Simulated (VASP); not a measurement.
A run of VASP 6.6.1 is set up as follows.

The input INCAR:

```
SYSTEM = ZrSi7
  PREC = Accurate
  ENCUT = 500
  EDIFF = 1E-6
  ISMEAR = 0
  SIGMA = 0.2
  LREAL = .False.
  LASPH = .True.
  NELM = 120
  ALGO = Normal
  ISIF = 2
  LWAVE = .False.
  LCHARG = .False.
  GGA = PE
  NBANDS = 30
  GGA_COMPAT = .False.
```

File KPOINTS:

```
regular mesh
0
Gamma
  4 4 3
  0 0 0
```

File POSCAR:

```
ZrSi7
1.0
    5.2373022428      0.0000000000      0.0000000000
   -2.6186511214      4.5356367895      0.0000000000
    0.0000000000      0.0000000000      5.1965336437
Zr Si
1 7
Direct
    0.0000000000      0.0000000000      0.0000000000
    0.5000000000      0.0000000000      0.2629000060
    0.5000000000      0.5000000000      0.2629000060
    0.0000000000      0.5000000000      0.2629000060
    0.5000000000      0.0000000000      0.7370999940
    0.5000000000      0.5000000000      0.7370999940
    0.0000000000      0.5000000000      0.7370999940
    0.0000000000      0.0000000000      0.5000000000
```

Potentials or basis: VASP PAW PBE potentials, release 64 (Zr_sv, Si).

Command:

```console
$ cat potpaw_PBE.64/Zr_sv/POTCAR potpaw_PBE.64/Si/POTCAR > POTCAR
$ mpirun -np 1 vasp_std > vasp.out
```

**Question.** Estimate the band gap on the k mesh.

**Answer.** Zero (bands 20 and 21 overlap by 1.37 eV).

**Question.** Estimate the largest force.

**Answer.** 0.038 eV/Å.

**Question.** What does it give for the pressure?

**Answer.** -0.2 GPa.

Forces on the atoms (eV/Å):
```
Zr   0.000  0.000  0.000
Si   0.000  0.000  0.038
Si   0.000  0.000  0.038
Si   0.000  0.000  0.038
Si   0.000  0.000 -0.038
Si   0.000  0.000 -0.038
Si   0.000  0.000 -0.038
Si   0.000  0.000  0.000
```

Caveat: the k points lie up to 0.40 Å⁻¹ apart, too coarse for converged energies and pressures of a metal.

Time and hardware: the PBE single point behind this (8 atoms in its input) took 32 s of wall time on one MPI rank of Intel Xeon (Emerald Rapids). The host was shared with other jobs.
